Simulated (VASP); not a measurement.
Here is a VASP 6.6.1 calculation.

File INCAR:

```
PREC     = Accurate       # precision mode
ENCUT    = 520            # plane-wave cutoff, eV
EDIFF    = 1E-6           # SCF threshold, eV
ISMEAR   = 0              # smearing method
SIGMA    = 0.1            # smearing width, eV
LREAL    = False          # projectors in reciprocal space
LASPH    = True           # aspherical terms in the spheres
NELM     = 60             # most SCF steps
ALGO     = Normal         # electronic algorithm
ISIF     = 2              # what is computed and relaxed
LWAVE    = False          # write WAVECAR
LCHARG   = False          # write CHGCAR
LDIPOL   = True         
IDIPOL   = 3            
DIPOL    = 0.5 0.5 0.491
GGA      = PS             # functional
NBANDS   = 32             # bands
```

KPOINTS

```
regular mesh
0
Gamma
  10 10 1
```

File POSCAR:

```
Al3Ni3O
1.0
    2.8621655520      0.0000000000      0.0000000000
    0.0000000000      2.8621655520      0.0000000000
    0.0000000000      0.0000000000     26.1554138800
Ni Al O
3 3 1
Direct
    0.5000000000      0.5000000000      0.3249805198
    0.5000000000      0.5000000000      0.4344097021
    0.5000000000      0.5000000000      0.5423433576
    0.0000000000      0.0000000000      0.3796951110
    0.0000000000      0.0000000000      0.4884436526
    0.0000000000      0.0000000000      0.6005574804
    0.0000000000      0.0000000000      0.6652000560
```

Potentials or basis: VASP PAW PBE potentials, release 64 (Ni, Al, O).

Command:

```bash
$ cat potpaw_PBE.64/Ni/POTCAR potpaw_PBE.64/Al/POTCAR potpaw_PBE.64/O/POTCAR > POTCAR
$ mpirun -np 1 vasp_std > vasp.out
```

Problem. Estimate the largest force.

Solution. 1.085 eV/Å.

Problem. Predict the band gap on the k mesh.

Solution. Zero (an odd number of electrons rules out a gap without spin polarisation).

Forces in eV/Å, atoms in the order of the input:
```
Ni   0.000  0.000  0.733
Ni   0.000  0.000  0.346
Ni   0.000  0.000  0.033
Al   0.000  0.000 -1.085
Al   0.000  0.000  0.012
Al   0.000  0.000 -0.150
O    0.000  0.000  0.111
```

Caveat: the PAW data sets were made with another functional, which shifts forces and pressure a little; an odd number of electrons without spin polarisation forces a metal; a magnetic or distorted state may lie lower; the run has no spin polarisation. Spin polarisation is off, so any magnetic state and its effect on volume and gap are missing.

Time and hardware: the PBEsol single point behind this (7 atoms in its input) took 4.9 min (wall time) on one MPI rank of Intel Xeon Platinum 8124M (Skylake/Cascade Lake). The host was shared, so the time is rough.
